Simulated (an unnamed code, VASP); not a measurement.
## Two plane-wave programs on Sr

```
Sr
1.0
     4.27155    0.00000    0.00000
    -2.13577    3.69927    0.00000
     0.00000    0.00000    6.99949
Sr
2
Direct
  0.33333 0.66667 0.25000
  0.66667 0.33333 0.75000
```

Alike in both runs: task single point; functional PBE; k mesh 10 × 10 × 5; occupations fermi-dirac, width 0.1 eV; no spin polarisation.

```csv
,VASP,unnamed code
version,VASP 6.6.1,unnamed code
potentials or method,"VASP PAW PBE potentials, release 64 (Sr_sv)","plane waves (420 eV) with PAW, scalar-relativistic"
plane-wave cutoff (eV),520,420
valence electrons in the cell,20,20
```

|  | VASP | unnamed code | unnamed code less VASP |
| --- | --- | --- | --- |
| pressure (GPa) | 0.0 | 0.0 | -0.01 |

Cost of the runs:

|  | VASP | unnamed code |
| --- | --- | --- |
| wall time | not given | 5.7 s |
| run on | 1 core | 1 thread |
| processor | AMD EPYC 9R45 (Zen 5) | Intel Xeon Platinum 8259CL (Skylake/Cascade Lake) |
| launch command | `mpirun -np 1 vasp_std > vasp.out` | `dft run input.yaml --threads 1 --pin off --max-ram 3584MiB --backend cpu --events-out ev --progress --plain --runs-dir out` |

Each time is that of a single run on a shared host, so it is rough. A time includes anything else that the run computed. The unnamed code was a development build.
